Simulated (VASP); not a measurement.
# CaF2 (Fm-3m) in VASP: further runs

CaF2 is run at these levels: PBE, r2SCAN; tasks: single point.

Everything below comes from runs of VASP 6.6.1. Logs are shortened: lines on timing, memory, paths and dates and some standing lists are left out, and cuts for length are marked.

## Step 1: The cell of the first run

The structure is cubic, space group Fm-3m (No. 225). Conventional cell: a = 5.462 Å, b = 5.462 Å, c = 5.462 Å, α = 90.00°, β = 90.00°, γ = 90.00°. Within 3.1 Å of Ca (site symmetry m-3m) lie 8 F at 2.37 Å. Within 3.1 Å of F (site symmetry -43m) lie 4 Ca at 2.37 Å and 6 F at 2.73 Å.

## Step 2: Single point, PBE

INCAR reads:

```
SYSTEM = CaF2
PREC = Accurate ; ENCUT = 600
EDIFF = 1E-6 ; ISMEAR = 0
SIGMA = 0.01 ; LREAL = .False.
LASPH = .True. ; NELM = 120
ALGO = Normal ; ISIF = 2
LWAVE = .False. ; LCHARG = .False.
GGA = PE ; NBANDS = 19
GGA_COMPAT = .False.
```

KPOINTS reads:

```
Automatic mesh
0
Gamma
  6 6 6
  0 0 0
```

POSCAR reads:

```
CaF2
1.0
    0.0000000000      2.7310000000      2.7310000000
    2.7310000000      0.0000000000      2.7310000000
    2.7310000000      2.7310000000      0.0000000000
Ca F
1 2
Direct
    0.0000000000      0.0000000000      0.0000000000
    0.7500000000      0.7500000000      0.7500000000
    0.2500000000      0.2500000000      0.2500000000
```

Potentials or basis: VASP PAW PBE potentials, release 64 (Ca_sv, F).

Launch:

```bash
$ cat potpaw_PBE.64/Ca_sv/POTCAR potpaw_PBE.64/F/POTCAR > POTCAR
$ mpirun -np 1 vasp_std > vasp.out
```

OUTCAR:

```text
SYSTEM = CaF2
   PREC = Accurate
   ENCUT = 600
   EDIFF = 1E-6
   ISMEAR = 0
   LREAL = .False.
   LASPH = .True.
   NELM = 120
   ISIF = 2
   GGA = PE

 ion  position               nearest neighbor table
   1  0.000  0.000  0.000-   2 2.37   2 2.37   2 2.37   2 2.37   3 2.37   3 2.37   3 2.37   3 2.37

   2  0.750  0.750  0.750-   1 2.37   1 2.37   1 2.37   1 2.37
   3  0.250  0.250  0.250-   1 2.37   1 2.37   1 2.37   1 2.37

  LATTYP: Found a face centered cubic cell.
 ALAT       =     5.4620000000

  Lattice vectors:

 A1 = (   0.0000000000,   2.7310000000,   2.7310000000)
 A2 = (   2.7310000000,   0.0000000000,   2.7310000000)
 A3 = (   2.7310000000,   2.7310000000,   0.0000000000)

Analysis of symmetry for initial positions (statically):
=====================================================================
 Subroutine PRICEL returns:
 Original cell was already a primitive cell.

 Routine SETGRP: Setting up the symmetry group for a
 face centered cubic supercell.

 Subroutine GETGRP returns: Found 48 space group operations
 (whereof 48 operations were pure point group operations)
 out of a pool of 48 trial point group operations.

The static configuration has the point symmetry O_h .

Analysis of symmetry for dynamics (positions and initial velocities):
=====================================================================
 Subroutine PRICEL returns:
 Original cell was already a primitive cell.

 Routine SETGRP: Setting up the symmetry group for a
 face centered cubic supercell.

 Subroutine GETGRP returns: Found 48 space group operations
 (whereof 48 operations were pure point group operations)
 out of a pool of 48 trial point group operations.

The dynamic configuration has the point symmetry O_h .

 Subroutine INISYM returns: Found 48 space group operations
 (whereof 48 operations are pure point group operations),
 and found     1 'primitive' translations

----------------------------------------------------------------------------------------

                                     Primitive cell

  volume of cell :      40.7376

  direct lattice vectors                    reciprocal lattice vectors
     0.000000000  2.731000000  2.731000000    -0.183083120  0.183083120  0.183083120
     2.731000000  0.000000000  2.731000000     0.183083120 -0.183083120  0.183083120
     2.731000000  2.731000000  0.000000000     0.183083120  0.183083120 -0.183083120

  length of vectors
     3.862217239  3.862217239  3.862217239     0.317109265  0.317109265  0.317109265

  position of ions in fractional coordinates (direct lattice)
     0.000000000  0.000000000  0.000000000
     0.750000000  0.750000000  0.750000000
     0.250000000  0.250000000  0.250000000

  ion indices of the primitive-cell ions
   primitive index   ion index
                 1           1
                 2           2
                 3           3

----------------------------------------------------------------------------------------

 KPOINTS: Automatic mesh

Automatic generation of k-mesh.
 Grid dimensions read from file:
 generate k-points for:    6    6    6

 Generating k-lattice:

  Cartesian coordinates                     Fractional coordinates (reciprocal lattice)
    -0.030513853  0.030513853  0.030513853     0.166666667  0.000000000  0.000000000
     0.030513853 -0.030513853  0.030513853     0.000000000  0.166666667  0.000000000
     0.030513853  0.030513853 -0.030513853     0.000000000  0.000000000  0.166666667

  Length of vectors
     0.052851544  0.052851544  0.052851544

  Shift w.r.t. Gamma in fractional coordinates (k-lattice)
     0.000000000  0.000000000  0.000000000

 Subroutine IBZKPT returns following result:
 ===========================================

 Found     16 irreducible k-points:

 Following reciprocal coordinates:
            Coordinates               Weight
  0.000000  0.000000  0.000000      1.000000
  0.166667  0.000000  0.000000      8.000000
  0.333333  0.000000  0.000000      8.000000
  0.500000  0.000000  0.000000      4.000000
  0.166667  0.166667  0.000000      6.000000
  0.333333  0.166667  0.000000     24.000000
[... 8 lines left out ...]
 -0.333333  0.333333  0.166667     24.000000
 -0.333333  0.500000  0.166667     12.000000
   k-points           NKPTS =     16   k-points in BZ     NKDIM =     16   number of bands    NBANDS=     19
   number of dos      NEDOS =    301   number of ions     NIONS =      3
   total plane-waves  NPLWV =  32768
   dimension x,y,z NGX =    32 NGY =   32 NGZ =   32
   dimension x,y,z NGXF=    64 NGYF=   64 NGZF=   64
   ions per type =               1   2
   NGX,Y,Z   is equivalent  to a cutoff of  13.77, 13.77, 13.77 a.u.
   NGXF,Y,Z  is equivalent  to a cutoff of  27.55, 27.55, 27.55 a.u.
 SYSTEM =  CaF2
   PREC   = accura    normal or accurate (medium, high low for compatibility)
   ISTART =      0    job   : 0-new  1-cont  2-samecut
   ICHARG =      2    charge: 1-file 2-atom 10-const
   ISPIN  =      1    spin polarized calculation?
   LNONCOLLINEAR =      F non collinear calculations
   LSORBIT =      F    spin-orbit coupling
   LASPH  =      T    aspherical Exc in radial PAW
   ENCUT  =  600.0 eV  44.10 Ry    6.64 a.u.   7.71  7.71  7.71*2*pi/ulx,y,z
   NELM   =    120;   NELMIN=  2; NELMDL= -5     # of ELM steps
   EDIFF  = 0.1E-05   stopping-criterion for ELM
   LREAL  =      F    real-space projection
[... 7 lines left out ...]
   TEBEG  =    0.0;   TEEND  =   0.0 temperature during run
   PSTRESS=    0.0 pullay stress
   NELECT =      24.0000    total number of electrons
   NUPDOWN=      -1.0000    fix difference up-down
   EMIN   =  10.00;   EMAX   =-10.00  energy-range for DOS
   EFERMI =   0.00;   METHOD = LEGACY
   ISMEAR =     0;   SIGMA  =   0.01  broadening in eV -4-tet -1-fermi 0-gaus
   EFERMI_NEDOS =   21; number of points for ismear=-14 and -15
   IALGO  =     38    algorithm
   IMIX   =      4    mixing-type and parameters
     AMIX     =   0.40;   BMIX     =  1.00
     AMIX_MAG =   1.60;   BMIX_MAG =  1.00
  volume/ion in A,a.u.               =      13.58        91.64
  Fermi-wavevector in a.u.,A,eV,Ry     =   1.372398  2.593457 25.626266  1.883477
  Thomas-Fermi vector in A             =   2.498009
   LORBIT       =      0    0 simple, 1 ext, 2 COOP (PROOUT), +10 PAW based schemes
   GGA     = PE    functional components
   LHFCALC =     F    Hartree Fock is set to
   AEXX    =    0.0000 exact exchange contribution
   IVDW    =     0    specifies the selected vdW correction
   LEPSILON=     F    determine dielectric tensor
   LRPA    =     F    only Hartree local field effects (RPA)
 non-spin polarized calculation
 Gauss-broadening in eV      SIGMA  =   0.01
  energy-cutoff  :      600.00
  volume of cell :       40.74
 maximum number of plane-waves:      1380
   NGX = 15   NGY = 15   NGZ = 15

 number of electron      23.9999989 magnetization

 Free energy of the ion-electron system (eV)
  ---------------------------------------------------
  ext. energy  EPLUGINS =         0.00000000
  ---------------------------------------------------
  free energy    TOTEN  =       -17.33360891 eV

  energy without entropy =      -17.33360891  energy(sigma->0) =      -17.33360891

 E-fermi :  -0.8940     XC(G=0):  -9.6313

 val. band max:       -0.9716926908   @ k =   0.5000   0.5000   0.0000
 cond. band min:       6.3085694623   @ k =   0.0000   0.0000   0.0000
 fundamental gap:      7.2802621530
 Fermi energy:        -0.8939513317

 k-point     1 :       0.0000    0.0000    0.0000
  band No.  band energies     occupation
      1     -36.9954      2.00000
      2     -20.9064      2.00000
      3     -20.1348      2.00000
      4     -17.9347      2.00000
      5     -17.9347      2.00000
      6     -17.9347      2.00000
[... 11 lines left out ...]
     18      10.2560      0.00000
     19      15.9781      0.00000

 k-point     2 :       0.1667    0.0000    0.0000
  band No.  band energies     occupation
      1     -36.9871      2.00000
      2     -20.9694      2.00000
      3     -20.2069      2.00000
      4     -17.9452      2.00000
      5     -17.9452      2.00000
      6     -17.8168      2.00000
[... 11 lines left out ...]
     18      10.1879      0.00000
     19      14.8413      0.00000

 k-point     3 :       0.3333    0.0000    0.0000
  band No.  band energies     occupation
      1     -36.9704      2.00000
      2     -21.0342      2.00000
      3     -20.4168      2.00000
      4     -17.9661      2.00000
      5     -17.9661      2.00000
      6     -17.5688      2.00000
[... 11 lines left out ...]
     18      10.0522      0.00000
     19      13.2655      0.00000

 k-point     4 :       0.5000    0.0000    0.0000
  band No.  band energies     occupation
      1     -36.9620      2.00000
      2     -21.0283      2.00000
      3     -20.5595      2.00000
      4     -17.9764      2.00000
      5     -17.9764      2.00000
      6     -17.4417      2.00000
[... 11 lines left out ...]
     18       9.9848      0.00000
     19      12.7438      0.00000

 k-point     5 :       0.1667    0.1667    0.0000
  band No.  band energies     occupation
      1     -36.9843      2.00000
      2     -21.0000      2.00000
      3     -20.2129      2.00000
      4     -17.9609      2.00000
      5     -17.9609      2.00000
      6     -17.7611      2.00000
[... 11 lines left out ...]
     18      10.1475      0.00000
     19      15.4901      0.00000

 k-point     6 :       0.3333    0.1667    0.0000
  band No.  band energies     occupation
      1     -36.9704      2.00000
      2     -21.0642      2.00000
      3     -20.3748      2.00000
      4     -17.9843      2.00000
      5     -17.9330      2.00000
      6     -17.5957      2.00000
[... 11 lines left out ...]
     18      10.1946      0.00000
     19      14.2460      0.00000

 k-point     7 :       0.5000    0.1667    0.0000
  band No.  band energies     occupation
      1     -36.9592      2.00000
      2     -21.0124      2.00000
      3     -20.6285      2.00000
      4     -17.9921      2.00000
      5     -17.8640      2.00000
      6     -17.4943      2.00000
[... 11 lines left out ...]
     18      10.9203      0.00000
     19      13.1248      0.00000

 k-point     8 :      -0.3333    0.1667    0.0000
  band No.  band energies     occupation
      1     -36.9620      2.00000
      2     -21.0021      2.00000
      3     -20.6007      2.00000
      4     -17.9766      2.00000
      5     -17.8467      2.00000
      6     -17.5557      2.00000
[... 11 lines left out ...]
     18      10.7473      0.00000
     19      13.4060      0.00000

 k-point     9 :      -0.1667    0.1667    0.0000
  band No.  band energies     occupation
      1     -36.9760      2.00000
      2     -21.0212      2.00000
      3     -20.3413      2.00000
      4     -17.9532      2.00000
      5     -17.9103      2.00000
      6     -17.7043      2.00000
[... 11 lines left out ...]
     18      10.2067      0.00000
     19      14.3848      0.00000

 k-point    10 :       0.3333    0.3333    0.0000
  band No.  band energies     occupation
      1     -36.9621      2.00000
      2     -21.1632      2.00000
      3     -20.3638      2.00000
      4     -18.0128      2.00000
      5     -18.0128      2.00000
      6     -17.4294      2.00000
[... 11 lines left out ...]
     18       9.9682      0.00000
     19      15.5050      0.00000

 k-point    11 :       0.5000    0.3333    0.0000
  band No.  band energies     occupation
      1     -36.9537      2.00000
      2     -21.1407      2.00000
      3     -20.5416      2.00000
      4     -18.0232      2.00000
      5     -17.9236      2.00000
      6     -17.3800      2.00000
[... 11 lines left out ...]
     18      11.7398      0.00000
     19      14.3858      0.00000

 k-point    12 :      -0.3333    0.3333    0.0000
  band No.  band energies     occupation
      1     -36.9537      2.00000
      2     -20.9207      2.00000
      3     -20.8174      2.00000
      4     -18.0052      2.00000
      5     -17.7214      2.00000
      6     -17.5440      2.00000
[... 11 lines left out ...]
     18      12.3748      0.00000
     19      14.1683      0.00000

 k-point    13 :       0.5000    0.5000    0.0000
  band No.  band energies     occupation
      1     -36.9510      2.00000
      2     -21.2355      2.00000
      3     -20.4370      2.00000
      4     -18.0387      2.00000
      5     -18.0387      2.00000
      6     -17.2680      2.00000
[... 11 lines left out ...]
     18      12.3210      0.00000
     19      13.8431      0.00000

 k-point    14 :       0.5000    0.3333    0.1667
  band No.  band energies     occupation
      1     -36.9593      2.00000
      2     -21.0563      2.00000
      3     -20.5739      2.00000
      4     -18.0046      2.00000
      5     -17.8315      2.00000
      6     -17.5248      2.00000
[... 11 lines left out ...]
     18      11.0061      0.00000
     19      14.3170      0.00000

 k-point    15 :      -0.3333    0.3333    0.1667
  band No.  band energies     occupation
      1     -36.9537      2.00000
      2     -20.9247      2.00000
      3     -20.8130      2.00000
      4     -18.0190      2.00000
      5     -17.6872      2.00000
      6     -17.5649      2.00000
[... 11 lines left out ...]
     18      12.2962      0.00000
     19      13.6006      0.00000

 k-point    16 :      -0.3333    0.5000    0.1667
  band No.  band energies     occupation
      1     -36.9509      2.00000
      2     -21.0705      2.00000
      3     -20.6809      2.00000
      4     -18.0405      2.00000
      5     -17.8005      2.00000
      6     -17.4249      2.00000
[... 11 lines left out ...]
     18      13.5654      0.00000
     19      13.6128      0.00000

------------------------ aborting loop because EDIFF is reached ----------------------------------------

  FORCE on cell =-STRESS in cart. coord.  units (eV):
  Direction    XX          YY          ZZ          XY          YZ          ZX
  --------------------------------------------------------------------------------------
  -------------------------------------------------------------------------------------
  Total        0.6168047      0.6168047      0.6168047     -0.0000000      0.0000000      0.0000000
  in kB       24.2584568     24.2584568     24.2584568     -0.0000000      0.0000000      0.0000000
  external PRESSURE =      24.2584568 kB  Pullay stress =       0.0000000 kB

 VOLUME and BASIS-vectors are now :
 -----------------------------------------------------------------------------
  energy-cutoff  :      600.00
  volume of cell :       40.74
      direct lattice vectors                 reciprocal lattice vectors
     0.000000000  2.731000000  2.731000000    -0.183083120  0.183083120  0.183083120
     2.731000000  0.000000000  2.731000000     0.183083120 -0.183083120  0.183083120
     2.731000000  2.731000000  0.000000000     0.183083120  0.183083120 -0.183083120

 POSITION                                       TOTAL-FORCE (eV/Angst)
 -----------------------------------------------------------------------------------
      0.00000      0.00000      0.00000         0.000000     -0.000000      0.000000
      4.09650      4.09650      4.09650        -0.000000     -0.000000     -0.000000
      1.36550      1.36550      1.36550         0.000000      0.000000      0.000000
 -----------------------------------------------------------------------------------
    total drift:                                0.000000     -0.000000      0.000000

  FREE ENERGIE OF THE ION-ELECTRON SYSTEM (eV)
  ---------------------------------------------------
  free  energy   TOTEN  =       -17.3336089060 eV

  energy  without entropy=      -17.3336089060  energy(sigma->0) =      -17.33360891
```

Wall time 8.1 s (1 thread of Intel Xeon 6975P-C (Granite Rapids), shared host); peak memory 0.17 GiB.

Results:

```yaml
Free_energy: -17.3336 eV
Pressure: 2.4 GPa
Band_gap_on_the_k_mesh: 7.28 eV (least direct gap 7.54 eV)
```

Levels at points of the mesh, in eV from the valence-band top:
| k point | band 10 | band 11 | band 12 | band 13 | band 14 | band 15 |
| --- | --- | --- | --- | --- | --- | --- |
| (0.00, 0.00, 0.00) | -0.26 | -0.26 | -0.26 | 7.28 | 9.17 | 9.17 |
| (0.50, 0.00, 0.00) | -1.24 | -0.83 | -0.83 | 9.38 | 9.38 | 9.75 |
| (0.50, 0.50, 0.00) | -0.36 | -0.36 | 0.00 | 8.12 | 9.52 | 10.08 |

A k mesh can miss the band edges.

[end of part 1 of 2]
